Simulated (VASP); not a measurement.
## SrB: relaxation of cell and atoms with PBE

The system is SrB.

```
CELL_PARAMETERS angstrom
3.36757 0.00000 0.00000
0.00000 3.36757 0.00000
0.00000 0.00000 3.36757
ATOMIC_POSITIONS crystal
Sr 0.50000 0.50000 0.50000
B 0.00000 0.00000 0.00000
```

The cell was generated, and may not be a known phase.

```yaml
Program: VASP 6.6.1
Task: relaxation of cell and atoms
Functional: PBE
Potentials_or_basis: VASP PAW PBE potentials, release 64 (Sr_sv, B)
Cutoff: 500 eV
k_mesh: 6 × 6 × 6
Occupations: gaussian, width 0.1 eV
Spin: no spin polarisation
Dipole_correction: no
Further_INCAR_settings: ALGO = Normal; EDIFF = 1e-07; IBRION = 2; EDIFFG = -0.04; NSW = 90; ISIF = 3
```

The relaxed volume is 21.71 Å³/atom. The relaxed cell is a = 3.515 Å, b = 3.515 Å, c = 3.515 Å, α = 90.00°, β = 90.00°, γ = 90.00°, the space group after relaxing (to 0.1 Å) is Pm-3m (No. 221) and the energy gained by relaxing is 51.6 meV/atom. The ionic steps are 3 and the pressure after relaxing is 0.0 GPa. The band gap on the k mesh is zero (an odd number of electrons rules out a gap without spin polarisation).

Step by step:
```csv
step,energy change (eV),largest force (eV/Å),pressure (GPa),volume (Å³)
1,0.0000,0.0000,7.10,38.19
2,-0.1029,0.0000,0.33,43.06
3,-0.1032,0.0000,-0.02,43.41
```

Final structure:
```
Sr B
1.0
     3.51456    0.00000    0.00000
     0.00000    3.51456    0.00000
     0.00000    0.00000    3.51456
Sr B
1 1
Direct
  0.50000 0.50000 0.50000
  0.00000 0.00000 0.00000
```

Levels at points of the mesh, in eV from the Fermi level:
| k point | band 4 | band 5 | band 6 | band 7 | band 8 | band 9 |
| --- | --- | --- | --- | --- | --- | --- |
| (0.00, 0.00, 0.00) | -16.75 | -7.28 | 1.46 | 1.46 | 2.04 | 2.04 |
| (0.50, 0.00, 0.00) | -16.67 | -5.27 | -2.83 | 1.12 | 1.12 | 2.51 |
| (0.50, 0.50, 0.00) | -16.61 | -5.47 | -0.55 | -0.55 | 1.88 | 2.66 |
| (0.50, 0.50, 0.50) | -17.21 | -3.80 | -1.99 | -1.99 | -1.99 | 7.41 |

Run time: 23 s on 1 thread of Intel Xeon 8481C (shared host), peak memory 0.16 GiB.

Caveat: an odd number of electrons without spin polarisation forces a metal; a magnetic or distorted state may lie lower.
